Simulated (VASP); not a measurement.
InSb, 4 atoms in the cell. Symmetry: Imm2, No. 44, orthorhombic system. Conventional cell: a = 4.536 Å, b = 4.582 Å, c = 6.480 Å, α = 90.00°, β = 90.00°, γ = 90.00°. Within 3.7 Å of In (site symmetry mm2) lie 4 Sb at 2.79 to 2.81 Å. Within 3.7 Å of Sb (site symmetry mm2) lie 4 In at 2.79 to 2.81 Å. 

```yaml
Program: VASP 6.6.1
Task: single point
Functional: PBE
Potentials_or_basis: VASP PAW PBE potentials, release 64 (In_d, Sb)
Cutoff: 520 eV
k_mesh: 6 × 4 × 6
Occupations: gaussian, width 0.01 eV
Spin: no spin polarisation
Dipole_correction: no
Further_INCAR_settings: ALGO = Normal; EDIFF = 1e-06; NBANDS = 26
```

Potentials or basis: VASP PAW PBE potentials, release 64 (In_d, Sb).

The run is started by

```bash
$ cat potpaw_PBE.64/In_d/POTCAR potpaw_PBE.64/Sb/POTCAR > POTCAR
$ mpirun -np 1 vasp_std > vasp.out
```

Hardware: 1 thread of Intel(R) Xeon(R) 6975P-C (Granite Rapids) (shared host).

Question: How long does it take, and how much memory?

Answer: It took 60 s on 1 thread of Intel(R) Xeon(R) 6975P-C (Granite Rapids), with other jobs on the host, peak memory 0.32 GiB. Counts: scf iterations 13, k points 48.
